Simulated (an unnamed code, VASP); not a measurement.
**SnBi3O in VASP and in the unnamed code**

```
CELL_PARAMETERS angstrom
4.20664 0.00000 0.00000
0.00000 4.20664 0.00000
0.00000 0.00000 8.75939
ATOMIC_POSITIONS crystal
Sn 0.50000 0.50000 0.15183
Bi 0.50000 0.00000 0.84402
Bi 0.00000 0.50000 0.84402
Bi 0.50000 0.50000 0.65394
O 0.50000 0.50000 0.31097
```

Alike in both runs: task single point; functional PBE; k mesh 4 × 4 × 2; occupations gaussian, width 0.1 eV; no spin polarisation.

```csv
,VASP,unnamed code
version,VASP 6.6.1,unnamed code
potentials or method,"VASP PAW PBE potentials, release 64 (Sn_d, Bi_d, O)","scalar-relativistic, plane waves, PAW"
plane-wave cutoff (eV),520,420
valence electrons in the cell,65,65
```

```csv
,VASP,unnamed code,unnamed code less VASP
gap on the k mesh at the Fermi level (eV),none,none,-
rms of the force components (eV/Å),16.220,19.946,+3.7261
```

Atom by atom the forces differ by 3.777 eV/Å (rms over components). A gap of «none» marks a metal or a gap that the smearing closes. With one functional, cell and mesh, what is left measures potentials, basis and numerics.

The k mesh is coarse, so the values compare programs but aren't converged. Spin-orbit coupling is off throughout.

How long it took:

|  | VASP | unnamed code |
| --- | --- | --- |
| wall time | not given | 7.4 s |
| run on | 1 core | 1 thread |
| processor | virtual AMD Turin | Arm Neoverse V2 |
| launch command | `mpirun -np 1 vasp_std > vasp.out` | `dft run input.yaml --threads 1 --pin off --max-ram 2560MiB --backend cpu --events-out ev --progress --plain --runs-dir out` |

Each time is that of a single run on a shared host, so it is rough. A run may also have computed things that aren't shown. The unnamed code was a development build.
